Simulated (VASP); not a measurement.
Set up this calculation in VASP 6.6.1, as the native input.

- Task: single point
- Functional: PBE
- Potentials or basis: VASP PAW PBE potentials, release 64 (As_d)
- Cutoff: 400 eV
- k mesh: 6 × 8 × 1
- Occupations: fermi-dirac, width 0.02 eV
- Spin: no spin polarisation
- Dipole correction: yes
- Further INCAR settings: ALGO = Normal; EDIFF = 1e-06; NBANDS = 38; NELMDL = -8

The structure of As lies in POSCAR:

```
As
1.0
    4.6871606320      0.0000000000      0.0000000000
    0.0000000000      3.5430515883      0.0000000000
    0.0000000000      0.0000000000     28.2703730404
As
4
Direct
    0.0706069046      0.0000000000      0.3780525463
    0.4293930954      0.5000000000      0.3780525463
    0.5706069046      0.5000000000      0.2940291405
    0.9293930954      0.0000000000      0.2940291405
```

This cell differs from its parent crystal: strain -2.5%.

The input as run:

INCAR

```
  ALGO = Normal
  DIPOL = 0.5 0.5 0.336
  EDIFF = 1E-6
  ENCUT = 400
  GGA = PE
  GGA_COMPAT = False
  IDIPOL = 3
  ISIF = 2
  ISMEAR = -1
  LASPH = True
  LCHARG = False
  LDIPOL = True
  LREAL = False
  LWAVE = False
  NBANDS = 38
  NELM = 120
  NELMDL = -8
  PREC = Accurate
  SIGMA = 0.02
```

KPOINTS

```
k-points
0
Gamma
  6 8 1
```

Potentials or basis: VASP PAW PBE potentials, release 64 (As_d).

The run is started by

```bash
$ cat potpaw_PBE.64/As_d/POTCAR > POTCAR
$ mpirun -np 1 vasp_std > vasp.out
```

It gave:

The largest force is 0.392 eV/Å and the band gap on the k mesh is 0.65 eV.

Caveat: the cell differs from its parent crystal (strain -2.5%).

Wall time 8.7 min on 1 thread of AMD EPYC 7R43 64-Core Processor (Zen 3) (shared host), peak memory 0.4 GiB.
